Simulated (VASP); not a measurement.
Wanted: the native input for a VASP 6.6.1 run.

```
Task                   : single point
Functional             : LDA
Potentials or basis    : VASP PAW LDA potentials, release 64 (Sc_sv, Al, N)
Cutoff                 : 600 eV
k mesh                 : 8 × 6 × 8
Occupations            : gaussian, width 0.02 eV
Spin                   : no spin polarisation
Dipole correction      : no
Further INCAR settings : ALGO = Normal; EDIFF = 1e-06; NBANDS = 30
```

The structure of ScAl3N4 lies in POSCAR:

```
ScAl3N4
1.0
   -3.1503090051      0.0000000000      0.0000000000
    0.0000000000      5.5053095107     -0.0036222911
    1.5751545025     -2.7494397152     -5.0667400699
Sc Al N
1 3 4
Direct
    0.0027897205      0.3332332525      0.0055794411
    0.4998267608      0.8361105024     -0.0003464783
    0.7529621913      0.4171848950      0.5059243826
    0.2451173919      0.9148027431      0.4902347838
    0.8000348496      0.1306916746      0.6000696992
    0.3078768260      0.6449643400      0.6157536521
    0.5690526051      0.2159812966      0.1381052102
    0.0583396547      0.7430312957      0.1166793094
```

This cell differs from its parent crystal: strained cell.

One way to write it, as run:

INCAR

```
ALGO = Normal
EDIFF = 1E-6
ENCUT = 600
GGA = CA
GGA_COMPAT = False
ISIF = 2
ISMEAR = 0
LASPH = True
LCHARG = False
LREAL = False
LWAVE = False
NBANDS = 30
NELM = 120
PREC = Accurate
SIGMA = 0.02
```

KPOINTS

```
k-points
0
Gamma
  8 6 8
```

Potentials or basis: VASP PAW LDA potentials, release 64 (Sc_sv, Al, N).

Launch:

```bash
$ cat potpaw_LDA.64/Sc_sv/POTCAR potpaw_LDA.64/Al/POTCAR potpaw_LDA.64/N/POTCAR > POTCAR
$ mpirun -np 1 vasp_std > vasp.out
```

Results of the run:

```json
{"Pressure": "2.2 GPa", "Largest force": "0.080 eV/Å", "Band gap on the k mesh": "3.97 eV (least direct gap 4.03 eV)"}
```

Caveat: the cell differs from its parent crystal (strained cell).

Wall time 5.1 min on 1 thread of Oxide Virtual Turin-like Processor (shared host), peak memory 0.4 GiB.
